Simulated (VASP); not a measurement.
# CoW3 (P4/mmm) in VASP: notebook, part 2 of 2

VASP 6.6.1. The steps go on from the part before.

## Step 3: Single point, PBE (strain +0.050 along x and y, -0.050 along z)

INCAR

```
  PREC = Accurate
  ENCUT = 520
  EDIFF = 1E-6
  ISMEAR = 0
  SIGMA = 0.15
  LREAL = F
  LASPH = T
  NELM = 100
  ALGO = Fast
  ISIF = 2
  LWAVE = F
  LCHARG = F
  GGA = PE
  NBANDS = 34
```

KPOINTS

```
regular mesh
0
Gamma
  12 12 12
```

POSCAR

```
CoW3
1.0
    4.0941677610      0.0000000000      0.0000000000
    0.0000000000      4.0941677610      0.0000000000
    0.0000000000      0.0000000000      3.7042470218
Co W
1 3
Direct
    0.0000000000      0.0000000000      0.0000000000
    0.0000000000      0.5000000000      0.5000000000
    0.5000000000      0.0000000000      0.5000000000
    0.5000000000      0.5000000000      0.0000000000
```

Potentials or basis: VASP PAW PBE potentials, release 64 (Co, W_sv).

Launch:

```
> cat potpaw_PBE.64/Co/POTCAR potpaw_PBE.64/W_sv/POTCAR > POTCAR
> mpirun -np 1 vasp_std > vasp.out
```

OUTCAR:

```text
PREC = Accurate
   ENCUT = 520
   EDIFF = 1E-6
   ISMEAR = 0
   LREAL = F
   LASPH = T
   NELM = 100
   ISIF = 2
   GGA = PE

 ion  position               nearest neighbor table
   1  0.000  0.000  0.000-   2 2.76   3 2.76   2 2.76   3 2.76   2 2.76   2 2.76   3 2.76   3 2.76
                             4 2.90   4 2.90   4 2.90   4 2.90
   2  0.000  0.500  0.500-   1 2.76   4 2.76   1 2.76   4 2.76   1 2.76   1 2.76   4 2.76   4 2.76
                             3 2.90   3 2.90   3 2.90   3 2.90
   3  0.500  0.000  0.500-   1 2.76   4 2.76   1 2.76   4 2.76   4 2.76   4 2.76   1 2.76   1 2.76
                             2 2.90   2 2.90   2 2.90   2 2.90
   4  0.500  0.500  0.000-   2 2.76   3 2.76   2 2.76   3 2.76   3 2.76   3 2.76   2 2.76   2 2.76
                             1 2.90   1 2.90   1 2.90   1 2.90

  LATTYP: Found a simple tetragonal cell.
 ALAT       =     4.0941677610
 C/A-ratio  =     0.9047619047

  Lattice vectors:

 A1 = (   4.0941677610,   0.0000000000,   0.0000000000)
 A2 = (   0.0000000000,   4.0941677610,   0.0000000000)
 A3 = (   0.0000000000,   0.0000000000,   3.7042470218)

Analysis of symmetry for initial positions (statically):
=====================================================================
 Subroutine PRICEL returns:
 Original cell was already a primitive cell.

 Routine SETGRP: Setting up the symmetry group for a
 simple tetragonal supercell.

 Subroutine GETGRP returns: Found 16 space group operations
 (whereof 16 operations were pure point group operations)
 out of a pool of 16 trial point group operations.

The static configuration has the point symmetry D_4h.

Analysis of symmetry for dynamics (positions and initial velocities):
=====================================================================
 Subroutine PRICEL returns:
 Original cell was already a primitive cell.

 Routine SETGRP: Setting up the symmetry group for a
 simple tetragonal supercell.

 Subroutine GETGRP returns: Found 16 space group operations
 (whereof 16 operations were pure point group operations)
 out of a pool of 16 trial point group operations.

The dynamic configuration has the point symmetry D_4h.

 Subroutine INISYM returns: Found 16 space group operations
 (whereof 16 operations are pure point group operations),
 and found     1 'primitive' translations

----------------------------------------------------------------------------------------

                                     Primitive cell

  volume of cell :      62.0914

  direct lattice vectors                    reciprocal lattice vectors
     4.094167761  0.000000000  0.000000000     0.244249884  0.000000000  0.000000000
     0.000000000  4.094167761  0.000000000     0.000000000  0.244249884  0.000000000
     0.000000000  0.000000000  3.704247022     0.000000000  0.000000000  0.269960398

  length of vectors
     4.094167761  4.094167761  3.704247022     0.244249884  0.244249884  0.269960398

  position of ions in fractional coordinates (direct lattice)
     0.000000000  0.000000000  0.000000000
     0.000000000  0.500000000  0.500000000
     0.500000000  0.000000000  0.500000000
     0.500000000  0.500000000  0.000000000

  ion indices of the primitive-cell ions
   primitive index   ion index
[... 28 lines left out ...]

 Found    196 irreducible k-points:

 Following reciprocal coordinates:
            Coordinates               Weight
  0.000000  0.000000  0.000000      1.000000
  0.083333  0.000000  0.000000      4.000000
  0.166667  0.000000  0.000000      4.000000
  0.250000  0.000000  0.000000      4.000000
  0.333333  0.000000  0.000000      4.000000
  0.416667  0.000000  0.000000      4.000000
[... 16 lines left out ...]
  0.333333  0.333333  0.000000      4.000000
  0.416667  0.333333  0.000000      8.000000
 [... further k-points ...]
   k-points           NKPTS =    196   k-points in BZ     NKDIM =    196   number of bands    NBANDS=     34
   number of dos      NEDOS =    301   number of ions     NIONS =      4
   total plane-waves  NPLWV =  25200
   dimension x,y,z NGX =    30 NGY =   30 NGZ =   28
   dimension x,y,z NGXF=    60 NGYF=   60 NGZF=   56
   ions per type =               1   3
   NGX,Y,Z   is equivalent  to a cutoff of  12.18, 12.18, 12.57 a.u.
   NGXF,Y,Z  is equivalent  to a cutoff of  24.36, 24.36, 25.13 a.u.
 SYSTEM =  unknown system
   PREC   = accura    normal or accurate (medium, high low for compatibility)
   ISTART =      0    job   : 0-new  1-cont  2-samecut
   ICHARG =      2    charge: 1-file 2-atom 10-const
   ISPIN  =      1    spin polarized calculation?
   LNONCOLLINEAR =      F non collinear calculations
   LSORBIT =      F    spin-orbit coupling
   LASPH  =      T    aspherical Exc in radial PAW
   ENCUT  =  520.0 eV  38.22 Ry    6.18 a.u.   7.61  7.61  6.89*2*pi/ulx,y,z
   NELM   =    100;   NELMIN=  2; NELMDL= -5     # of ELM steps
   EDIFF  = 0.1E-05   stopping-criterion for ELM
   LREAL  =      F    real-space projection
   EDIFFG = 0.1E-04   stopping-criterion for IOM
   NSW    =      0    number of steps for IOM
   IBRION =     -1    ionic relax: 0-MD 1-quasi-New 2-CG
   NFREE  =      0    steps in history (QN), initial steepest desc. (CG)
   ISIF   =      2    stress and relaxation
   ISYM   =      2    0-nonsym 1-usesym 2-fastsym
   POTIM  = 0.5000    time-step for ionic-motion
   TEBEG  =    0.0;   TEEND  =   0.0 temperature during run
   PSTRESS=    0.0 pullay stress
   NELECT =      51.0000    total number of electrons
   NUPDOWN=      -1.0000    fix difference up-down
   EMIN   =  10.00;   EMAX   =-10.00  energy-range for DOS
   EFERMI =   0.00;   METHOD = LEGACY
   ISMEAR =     0;   SIGMA  =   0.15  broadening in eV -4-tet -1-fermi 0-gaus
   EFERMI_NEDOS =   21; number of points for ismear=-14 and -15
   IALGO  =     68    algorithm
   IMIX   =      4    mixing-type and parameters
     AMIX     =   0.40;   BMIX     =  1.00
     AMIX_MAG =   1.60;   BMIX_MAG =  1.00
  volume/ion in A,a.u.               =      15.52       104.75
  Fermi-wavevector in a.u.,A,eV,Ry     =   1.533161  2.897255 31.981627  2.350583
  Thomas-Fermi vector in A             =   2.640267
   LORBIT       =      0    0 simple, 1 ext, 2 COOP (PROOUT), +10 PAW based schemes
   GGA     = PE    functional components
   LHFCALC =     F    Hartree Fock is set to
   AEXX    =    0.0000 exact exchange contribution
   IVDW    =     0    specifies the selected vdW correction
   LEPSILON=     F    determine dielectric tensor
   LRPA    =     F    only Hartree local field effects (RPA)
 non-spin polarized calculation
 RMM-DIIS sequential band-by-band and
 Gauss-broadening in eV      SIGMA  =   0.15
  energy-cutoff  :      520.00
  volume of cell :       62.09
 maximum number of plane-waves:      1691
   NGX = 15   NGY = 15   NGZ = 13

 number of electron      51.0000008 magnetization

 Free energy of the ion-electron system (eV)
  ---------------------------------------------------
  ext. energy  EPLUGINS =         0.00000000
  ---------------------------------------------------
  free energy    TOTEN  =       -44.77154080 eV

  energy without entropy =      -44.71045826  energy(sigma->0) =      -44.74099953

 E-fermi :   9.9779     XC(G=0): -13.2394

 val. band max:        9.9730265110   @ k =   0.1667   0.0000   0.5000
 cond. band min:       9.9783546375   @ k =   0.0000   0.0000   0.0833
 fundamental gap:      0.0053281265
 Fermi energy:         9.9778951452

 k-point     1 :       0.0000    0.0000    0.0000
  band No.  band energies     occupation
      1     -63.9061      2.00000
      2     -63.8231      2.00000
      3     -63.6577      2.00000
      4     -28.4864      2.00000
      5     -28.4864      2.00000
      6     -28.4480      2.00000
[... 877 lines left out ...]
     33      13.1055      0.00000
     34      13.6486      0.00000

 [... further k-points ...]

------------------------ aborting loop because EDIFF is reached ----------------------------------------

  FORCE on cell =-STRESS in cart. coord.  units (eV):
  Direction    XX          YY          ZZ          XY          YZ          ZX
  --------------------------------------------------------------------------------------
  -------------------------------------------------------------------------------------
  Total       -4.1065352     -4.1065352     -4.6456938      0.0000000      0.0000000      0.0000000
  in kB     -105.9631660   -105.9631660   -119.8753682      0.0000000      0.0000000      0.0000000
  external PRESSURE =    -110.6005667 kB  Pullay stress =       0.0000000 kB

 VOLUME and BASIS-vectors are now :
 -----------------------------------------------------------------------------
  energy-cutoff  :      520.00
  volume of cell :       62.09
      direct lattice vectors                 reciprocal lattice vectors
     4.094167761  0.000000000  0.000000000     0.244249884  0.000000000  0.000000000
     0.000000000  4.094167761  0.000000000     0.000000000  0.244249884  0.000000000
     0.000000000  0.000000000  3.704247022     0.000000000  0.000000000  0.269960398

 POSITION                                       TOTAL-FORCE (eV/Angst)
 -----------------------------------------------------------------------------------
      0.00000      0.00000      0.00000         0.000000      0.000000      0.000000
      0.00000      2.04708      1.85212         0.000000      0.000000      0.000000
      2.04708      0.00000      1.85212         0.000000      0.000000      0.000000
      2.04708      2.04708      0.00000         0.000000      0.000000      0.000000
 -----------------------------------------------------------------------------------
    total drift:                                0.000000      0.000000     -0.000000

  FREE ENERGIE OF THE ION-ELECTRON SYSTEM (eV)
  ---------------------------------------------------
  free  energy   TOTEN  =       -44.7715407992 eV

  energy  without entropy=      -44.7104582606  energy(sigma->0) =      -44.74099953
```

stdout:

```text
POSCAR found type information on POSCAR CoW
 POSCAR found :  2 types and       4 ions
 scaLAPACK will be used
 LDA part: xc-table for (Slater+PW92), standard interpolation
 POSCAR, INCAR and KPOINTS ok, starting setup
 FFT: planning ... GRIDC
 FFT: planning ... GRID_SOFT
 FFT: planning ... GRID
 WAVECAR not read
 entering main loop
WARNING in EDDRMM: call to ZHEGV failed, returncode =   8  4     33
```

It took 3.6 min on 1 thread of Intel Xeon 6975P-C (Granite Rapids), shared host; peak memory 0.42 GiB.

What came out:

- Free energy: -44.7715 eV
- Pressure: -11.1 GPa
- Band gap on the k mesh: zero (an odd number of electrons rules out a gap without spin polarisation)

Stress tensor (GPa, compression positive):
```
-10.60   0.00   0.00
  0.00 -10.60   0.00
  0.00   0.00 -11.99
```

Levels at points of the mesh, in eV from the Fermi level:
| k point | band 21 | band 22 | band 23 | band 24 | band 25 | band 26 | band 27 | band 28 | band 29 | band 30 |
| --- | --- | --- | --- | --- | --- | --- | --- | --- | --- | --- |
| (0.00, 0.00, 0.00) | -1.26 | -0.53 | -0.02 | 0.51 | 2.16 | 2.16 | 2.59 | 2.68 | 2.68 | 3.24 |
| (0.50, 0.00, 0.00) | -1.80 | -1.64 | -1.13 | -0.43 | 0.28 | 0.28 | 0.30 | 0.86 | 1.48 | 1.72 |
| (0.50, 0.50, 0.00) | -1.72 | -1.63 | -1.63 | -1.58 | -0.96 | 0.42 | 0.42 | 0.62 | 0.62 | 0.67 |
| (0.00, 0.00, 0.50) | -1.91 | -1.91 | -0.73 | -0.11 | -0.11 | 0.63 | 0.92 | 1.17 | 1.17 | 1.30 |
| (0.50, 0.00, 0.50) | -2.02 | -1.90 | -1.89 | -1.68 | -0.81 | 0.46 | 0.54 | 1.23 | 1.23 | 1.27 |
| (0.50, 0.50, 0.50) | -1.02 | -0.69 | -0.17 | -0.17 | 0.31 | 0.38 | 0.38 | 0.89 | 1.96 | 2.50 |

Caveat: the cell differs from its parent crystal (strain +0.050 along x and y, -0.050 along z); the cell stands under tension; spin-orbit coupling is left out, which moves the levels of the heavy elements; the run has no spin polarisation.
